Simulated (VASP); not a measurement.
WS2, 3 atoms in the cell. The cell holds a slab with vacuum, 3 atoms: a = 3.146 Å, b = 3.146 Å, c = 17.208 Å, α = 90.00°, β = 90.00°, γ = 120.00°.  This cell differs from its parent crystal: strain along c alone, the other axes held: +1.5 %, then relaxed in part.

* Program: VASP 6.6.1
* Task: single point
* Functional: PBEsol
* Potentials or basis: VASP PAW PBE potentials, release 64 (W_sv, S)
* Cutoff: 520 eV
* k mesh: 12 × 12 × 2
* Occupations: gaussian, width 0.02 eV
* Spin: no spin polarisation
* Dipole correction: no
* Further INCAR settings: ALGO = Normal; EDIFF = 1e-06; NBANDS = 20

Potentials or basis: VASP PAW PBE potentials, release 64 (W_sv, S).

Launch:

```console
$ cat potpaw_PBE.64/W_sv/POTCAR potpaw_PBE.64/S/POTCAR > POTCAR
$ mpirun -np 1 vasp_std > vasp.out
```

Hardware: 1 thread of AMD EPYC 7R43 64-Core Processor (Zen 3), with other jobs on the host.

Task: Estimate the wall time of this run.

Result: Wall time 6.1 min on 1 thread of AMD EPYC 7R43 64-Core Processor (Zen 3) (shared host), peak memory 0.25 GiB. Counts: scf iterations 22, k points 38.
